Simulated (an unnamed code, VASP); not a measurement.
Two plane-wave programs on MoS2

File INCAR:

```
PREC = Accurate ; ENCUT = 520
EDIFF = 1E-6 ; ISMEAR = 0
SIGMA = 0.05 ; LREAL = False
LASPH = True ; NELM = 100
ALGO = Normal ; ISIF = 2
LWAVE = False ; LCHARG = True
GGA = PE ; IVDW = 12
LELF = True ; LVHAR = True
NBANDS = 35
```

File KPOINTS:

```
regular mesh
0
Gamma
  12 12 4
```

File POSCAR:

```
MoS2
1.0
    3.0549000000      0.0000000000      0.0000000000
   -1.5274500000      2.6456210060      0.0000000000
    0.0000000000      0.0000000000     11.2249000000
Mo S
2 4
Direct
    0.6666666667      0.3333333333      0.2501439769
    0.3333333333      0.6666666667      0.7498560231
    0.3333333333      0.6666666667      0.3795985159
    0.6666666667      0.3333333333      0.8793132861
    0.3333333333      0.6666666667      0.1206867139
    0.6666666667      0.3333333333      0.6204014841
```

Input for the unnamed code:

```yaml
crystal:
  lattice:
    - [3.0549, 0.0, 0.0]
    - [-1.52745, 2.645621006, 0.0]
    - [0.0, 0.0, 11.2249]
  atoms:
    - { symbol: Mo, position: [0.6666666667, 0.3333333333, 0.2501439769] }
    - { symbol: Mo, position: [0.3333333333, 0.6666666667, 0.7498560231] }
    - { symbol: S, position: [0.3333333333, 0.6666666667, 0.3795985159] }
    - { symbol: S, position: [0.6666666667, 0.3333333333, 0.8793132861] }
    - { symbol: S, position: [0.3333333333, 0.6666666667, 0.1206867139] }
    - { symbol: S, position: [0.6666666667, 0.3333333333, 0.6204014841] }
basis:
  ecutwfc: 420
kpoints:
  mp_grid: { grid: [12, 12, 4] }
hamiltonian:
  xc: pbe
  pseudopotentials: { kind: paw, paw: { folder: soft_1 } }
  dispersion: d3bj
scf:
  occupations: { method: gaussian, width: 0.05 }
output:
  forces: true
  stress: true
  eigenvalues: true
```

Alike in both runs: task single point; functional PBE; dispersion D3(BJ); k mesh 12 × 12 × 4; occupations gaussian, width 0.05 eV; no spin polarisation.

|  | VASP | unnamed code |
| --- | --- | --- |
| version | VASP 6.6.1 | unnamed code |
| potentials or method | VASP PAW PBE potentials, release 64 (Mo_sv, S) | scalar-relativistic, plane waves, PAW |
| plane-wave cutoff (eV) | 520 | 420 |
| valence electrons in the cell | 52 | 52 |

The unnamed code gave:

```
gap on the k mesh at the Fermi level (eV) : 0.35
least direct gap on the mesh (eV)         : 1.72
rms of the force components (eV/Å)        : 1.535
```

Which values does VASP return?

gap on the k mesh at the Fermi level (eV): 0.38; least direct gap on the mesh (eV): 1.74; rms of the force components (eV/Å): 1.518.

Atom by atom the forces differ by 0.017 eV/Å (rms over components).

Cost of the runs:

|  | unnamed code | VASP |
| --- | --- | --- |
| wall time | 3.4 s | not given |
| run on | 4 threads | 1 core |
| processor | Arm Neoverse V1 | Intel Xeon Platinum 8259CL (Skylake/Cascade Lake) |
| launch command | `dft run input.yaml --threads 4 --pin off --max-ram 8192MiB --backend cpu --events-out ev --progress --plain --runs-dir out` | `mpirun -np 1 vasp_std > vasp.out` |

Each run was timed once on a shared host, so it is rough. A time includes anything else that the run computed. The unnamed code was a development build. These times show the scale of the cost.
